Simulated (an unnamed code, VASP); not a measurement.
# TaN: VASP beside the unnamed code

```
CELL_PARAMETERS angstrom
2.93800 0.00000 0.00000
-1.46900 2.54438 0.00000
0.00000 0.00000 2.88300
ATOMIC_POSITIONS crystal
Ta 0.33333 0.66667 0.50000
N 0.01550 0.01135 0.01001
```

Change from the starting cell: all N atoms moved +0.050 Å, as atom 2 along Cartesian [1 1 1].

Alike in both runs: task single point; functional r2SCAN; k mesh 18 × 18 × 16; occupations gaussian, width 0.15 eV; no spin polarisation.

|  | VASP | unnamed code |
| --- | --- | --- |
| version | VASP 6.6.1 | unnamed code |
| potentials or method | VASP PAW PBE potentials, release 64 (Ta_pv, N) | scalar-relativistic, plane waves, PAW |
| plane-wave cutoff (eV) | 520 | 500 |
| valence electrons in the cell | 16 | 18 |

|  | VASP | unnamed code | unnamed code less VASP |
| --- | --- | --- | --- |
| gap on the k mesh at the Fermi level (eV) | none | none | - |
| pressure (GPa) | 1.8 | 0.2 | -1.60 |
| traceless stress, the component that is largest in VASP (GPa) | 0.83 | 0.69 | -0.143 |
| rms of the force components (eV/Å) | 0.396 | 0.395 | -0.0011 |

VASP's potentials were made for PBE, not for r2SCAN. Atom by atom the forces differ by 0.002 eV/Å (rms over components). A gap of «none» marks a metal or a gap that the smearing closes. The functional is the same, so the differences come from potentials, cutoffs and numerics. VASP's potentials hold 16 valence electrons a cell and the unnamed code's 18, so a difference there can come from the potentials and not from the codes.

Spin-orbit coupling is off throughout.

How long it took:

- unnamed code: 49 s of wall time on 1 thread of an AMD EPYC 9R45 (Zen 5), started by `dft run input.yaml --threads 1 --pin off --max-ram 2560MiB --backend cpu --events-out ev --progress --plain --runs-dir out`.

Each time is that of a single run on a host shared with other jobs, which can slow it. A run may also have computed things that aren't shown. The unnamed code was a development build. These times show the scale of the cost.
